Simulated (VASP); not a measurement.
A run of VASP 6.6.1 is set up as follows.

File INCAR:

```
PREC     = Accurate       # precision mode
ENCUT    = 600            # plane-wave cutoff, eV
EDIFF    = 1E-6           # SCF threshold, eV
ISMEAR   = 0              # smearing method
SIGMA    = 0.1            # smearing width, eV
LREAL    = False          # projectors in reciprocal space
LASPH    = True           # aspherical terms in the spheres
NELM     = 80             # most SCF steps
ALGO     = Fast           # electronic algorithm
ISIF     = 3              # what is computed and relaxed
LWAVE    = False          # write WAVECAR
LCHARG   = False          # write CHGCAR
GGA      = PE             # functional
IBRION   = 2              # ionic algorithm
NSW      = 100            # ionic steps
EDIFFG   = -0.01          # ionic threshold
```

KPOINTS

```
Automatic mesh
0
Gamma
  12 12 4
```

POSCAR

```
W2O
1.0
    2.8173965666      0.0000000000      0.0000000000
   -1.4086982833      2.4399369992      0.0000000000
    0.0000000000      0.0000000000     12.9256102651
W O
4 2
Direct
    0.3333333333      0.6666666667      0.6526983337
    0.6666666667      0.3333333333      0.4619974789
    0.6666666667      0.3333333333      0.0834659814
    0.3333333333      0.6666666667      0.2709377573
    0.6666666667      0.3333333333      0.7488732138
    0.0000000000      0.0000000000      0.9886178248
```

Potentials or basis: VASP PAW PBE potentials, release 64 (W_sv, O).

Run with:

```console
$ cat potpaw_PBE.64/W_sv/POTCAR potpaw_PBE.64/O/POTCAR > POTCAR
$ mpirun -np 1 vasp_std > vasp.out
```

Task: What does it give for the band gap on the k mesh?

Result: Zero (bands 34 and 35 overlap by 0.43 eV).

Task: What does it give for the space group after relaxing (to 0.1 Å)?

Result: P3m1 (No. 156).

Task: Estimate the relaxed volume.

Result: 14.88 Å³/atom.

Final structure:
```cif
data_structure
_symmetry_space_group_name_H-M 'P 1'
_symmetry_Int_Tables_number 1
_cell_length_a 2.8230
_cell_length_b 2.8230
_cell_length_c 12.9362
_cell_angle_alpha 90.000
_cell_angle_beta 90.000
_cell_angle_gamma 120.000
_cell_volume 89.28
loop_
_atom_site_label
_atom_site_type_symbol
_atom_site_fract_x
_atom_site_fract_y
_atom_site_fract_z
_atom_site_occupancy
W1 W 0.33333 0.66667 0.65224 1
W2 W 0.66667 0.33333 0.46177 1
W3 W 0.66667 0.33333 0.08403 1
W4 W 0.33333 0.66667 0.27101 1
O1 O 0.66667 0.33333 0.74862 1
O2 O 0.00000 0.00000 0.98891 1
```

Caveat: spin-orbit coupling is left out, which moves the levels of the heavy elements.

Cost: the PBE cell relaxation behind this (6 atoms in its input) took 64 min (wall time) on one MPI rank of virtual AMD Turin. The host was shared with other jobs.
